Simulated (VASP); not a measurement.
Input of a VASP 6.6.1 run:

The input INCAR:

```
ALGO = Normal ; EDIFF = 1E-6
ENCUT = 520 ; GGA = PS
ISIF = 2 ; ISMEAR = 1
ISPIN = 2 ; LASPH = T
LCHARG = F ; LMAXMIX = 6
LORBIT = 11 ; LREAL = F
LWAVE = F ; MAGMOM = 5.6 5.6 0 0 0 0 0 0
NBANDS = 62 ; NELM = 150
PREC = Accurate ; SIGMA = 0.15
```

Contents of KPOINTS:

```
k-points
0
Gamma
  3 5 5
```

File POSCAR:

```
GdPd3
1.0
    8.1600000000      0.0000000000      0.0000000000
    0.0000000000      4.0800000000      0.0000000000
    0.0000000000      0.0000000000      4.0800000000
Gd Pd
2 6
Direct
    0.0000000000      0.0000000000      0.0000000000
    0.5000000000      0.0000000000      0.0000000000
    0.0000000000      0.5000000000      0.5000000000
    0.2500000000      0.0000000000      0.5000000000
    0.2500000000      0.5000000000      0.0000000000
    0.5000000000      0.5000000000      0.5000000000
    0.7500000000      0.0000000000      0.5000000000
    0.7500000000      0.5000000000      0.0000000000
```

Potentials or basis: VASP PAW PBE potentials, release 64 (Gd, Pd).

Command:

```sh
$ cat potpaw_PBE.64/Gd/POTCAR potpaw_PBE.64/Pd/POTCAR > POTCAR
$ mpirun -np 1 vasp_std > vasp.out
```

(1) Estimate the pressure.

(2) Estimate the site moments.

(3) Predict the net moment.

Results:

(1) -0.7 GPa.

(2) Gd +6.82; Pd +0.04, +0.03 (each value once) μB.

(3) 14.43 μB per cell.

Caveat: the PAW data sets were made with another functional, which shifts forces and pressure a little.

The PBEsol single point behind this (8 atoms in its input) took 11 min (wall time) on one MPI rank of Intel Xeon 8481C. The host was shared with other jobs, which can slow a run.
